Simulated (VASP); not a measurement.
Here is a VASP 6.6.1 calculation.

Contents of INCAR:

```
PREC = Accurate
ENCUT = 520
EDIFF = 1E-7
ISMEAR = 0
SIGMA = 0.1
LREAL = F
LASPH = T
NELM = 60
ALGO = Normal
ISIF = 2
LWAVE = F
LCHARG = T
GGA = PE
LELF = T
LVHAR = T
NBANDS = 30
```

The input KPOINTS:

```
Automatic mesh
0
Gamma
  12 12 12
```

The input POSCAR:

```
Cu3O2
1.0
    2.9630034618      1.7106908463      2.1957923226
   -2.9630034618      1.7106908463      2.1957923226
    0.0000000000     -3.4213816926      2.1957923226
Cu O
3 2
Direct
    0.5000000000      0.0000000000      0.0000000000
    0.0000000000      0.5000000000      0.0000000000
    0.0000000000      0.0000000000      0.5000000000
    0.2629700912      0.2629700912      0.2629700912
    0.7370299088      0.7370299088      0.7370299088
```

Potentials or basis: VASP PAW PBE potentials, release 64 (Cu, O).

Launch:

```sh
$ cat potpaw_PBE.64/Cu/POTCAR potpaw_PBE.64/O/POTCAR > POTCAR
$ mpirun -np 1 vasp_std > vasp.out
```

Q: Predict the largest force.

A: 0.085 eV/Å.

Q: What does it give for the pressure?

A: 0.9 GPa.

Stress tensor (GPa, compression positive):
```
1.13 0.00 0.00
0.00 1.13 0.00
0.00 0.00 0.33
```

Caveat: an odd number of electrons without spin polarisation forces a metal; a magnetic or distorted state may lie lower.

Timing: the PBE single point behind this (5 atoms in its input) needed 4.9 min of wall time on one MPI rank of Intel Xeon Platinum 8375C (Ice Lake). The host was shared with other jobs.
